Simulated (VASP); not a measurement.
Wanted: the native input for a VASP 6.6.1 run.

* Task: single point
* Functional: PBE
* Potentials or basis: VASP PAW PBE potentials, release 64 (O, H, Li_sv, Cl)
* Cutoff: 650 eV
* k mesh: 1 × 1 × 1
* Occupations: fermi-dirac, width 0.05 eV
* Spin: no spin polarisation
* Dipole correction: no
* Further INCAR settings: LREAL = Auto; ALGO = Normal; EDIFF = 1e-06; NBANDS = 67

The structure of LiH20ClO10 lies in POSCAR:

```
LiH20ClO10
1.0
    7.2329760000      0.0000000000      0.0000000000
    0.0000000000      7.2329760000      0.0000000000
    0.0000000000      0.0000000000      7.2329760000
O H Li Cl
10 20 1 1
Direct
    0.8893434736      0.2462195367      0.4020613369
    0.5684243941      0.6946241768      0.1100376940
    0.2063051225      0.5168965029      0.7879329338
    0.8268657327      0.7329763019      0.4391968119
   -0.0119452906      0.0932811059      0.7151827961
    0.1868801998      0.8434702396      0.4701660838
    0.4243343266      0.0598232318      1.0789473102
    0.6843794311      0.9852652629      0.8289257423
    0.3016185869      0.4143660922      0.1547081036
    0.7569498364      0.5041908061      0.6988409750
    0.9061000617      0.3507684804      0.3147113996
    0.7671531054      0.2516115082      0.4487502793
    0.5029879817      0.8126115723      0.1624089448
    0.4668755986      0.5875175032      0.1023921550
    0.2784884120      0.4416577630      0.7031407266
    0.0741465200      0.5097348588      0.7241417641
    0.8189436824      0.7087815582      0.3050749788
    0.9591072886      0.7857761453      0.4696960145
    0.0281212049     -0.0255773004      0.6774804728
   -0.0024471255      0.1632384789      0.5903379190
    0.2675523878      0.9581256733      0.4545846689
    0.2223842579      0.7476452293      0.3801478119
    0.3175594665      0.0846539516      0.9912793849
    0.5296575020      0.0871287282      0.9997129812
    0.7978182148      1.0639327436      0.7939608814
    0.6176572409      1.0424063345      0.7178511307
    0.2670823185      0.4447823413      0.0211531187
    0.3717418667      0.2906549116      0.1481962611
    0.6650651129      0.3964896330      0.6860246737
    0.7554013728      0.5644702817      0.5737887144
    0.6175881131      0.6978455341     -0.1627960607
    0.4576262938      0.2424589823      0.5490824247
```

The input as run:

INCAR

```
  ALGO = Normal
  EDIFF = 1E-6
  ENCUT = 650
  GGA = PE
  GGA_COMPAT = False
  ISIF = 2
  ISMEAR = -1
  LASPH = True
  LCHARG = False
  LREAL = Auto
  LWAVE = False
  NBANDS = 67
  NELM = 120
  PREC = Accurate
  SIGMA = 0.05
```

KPOINTS

```
k-points
0
Gamma
  1 1 1
```

Potentials or basis: VASP PAW PBE potentials, release 64 (O, H, Li_sv, Cl).

The run is started by

```sh
$ cat potpaw_PBE.64/O/POTCAR potpaw_PBE.64/H/POTCAR potpaw_PBE.64/Li_sv/POTCAR potpaw_PBE.64/Cl/POTCAR > POTCAR
$ mpirun -np 1 vasp_gam > vasp.out
```

It gave:

```json
{"Pressure": "-2.2 GPa", "Largest force": "3.087 eV/Å", "Band gap on the k mesh": "4.12 eV"}
```

Caveat: the k points lie up to 0.87 Å⁻¹ apart.

It took 66 s on 1 thread of Intel Xeon 8481C, with other jobs on the host, peak memory 0.46 GiB.
